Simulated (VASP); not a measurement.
Input of a VASP 6.6.1 run:

File INCAR:

```
SYSTEM = Sr2TeS
ALGO     = Normal         ! electronic algorithm
EDIFF    = 1E-6           ! SCF threshold, eV
ENCUT    = 500            ! plane-wave cutoff, eV
GGA      = PE             ! functional
GGA_COMPAT= .False.      
ISIF     = 2              ! what is computed and relaxed
ISMEAR   = 0              ! smearing method
LASPH    = .True.         ! aspherical terms in the spheres
LCHARG   = .False.        ! write CHGCAR
LREAL    = .False.        ! projectors in reciprocal space
LWAVE    = .False.        ! write WAVECAR
NBANDS   = 24             ! bands
NELM     = 120            ! most SCF steps
PREC     = Accurate       ! precision mode
SIGMA    = 0.5            ! smearing width, eV
```

KPOINTS

```
k-points
0
Gamma
  4 4 4
  0 0 0
```

Contents of POSCAR:

```
Sr2TeS
1.0
    4.5333613764      0.0000000000      0.0000000000
    0.0000000000      4.5333613764      0.0000000000
    0.0000000000      0.0000000000      6.4137235356
S Sr Te
1 2 1
Direct
    0.0000000000      0.0000000000      0.0000000000
    0.0000000000      0.0000000000      0.5000000000
    0.5000000000      0.5000000000      0.0000000000
    0.5000000000      0.5000000000      0.5000000000
```

Potentials or basis: VASP PAW PBE potentials, release 64 (S, Sr_sv, Te).

Run with:

```bash
$ cat potpaw_PBE.64/S/POTCAR potpaw_PBE.64/Sr_sv/POTCAR potpaw_PBE.64/Te/POTCAR > POTCAR
$ mpirun -np 1 vasp_std > vasp.out
```

Task: Predict the pressure.

Result: 0.4 GPa.

Task: Predict the band gap on the k mesh.

Result: 1.94 eV.

Caveat: so wide a smearing shifts energies and pressures; spin-orbit coupling is left out, which moves the levels of the heavy elements. A k mesh can miss the band edges.

Timing: the PBE single point behind this (4 atoms in its input) took 67 s (wall time) on one MPI rank of Intel Xeon 8481C. The host was shared, so the time is rough.
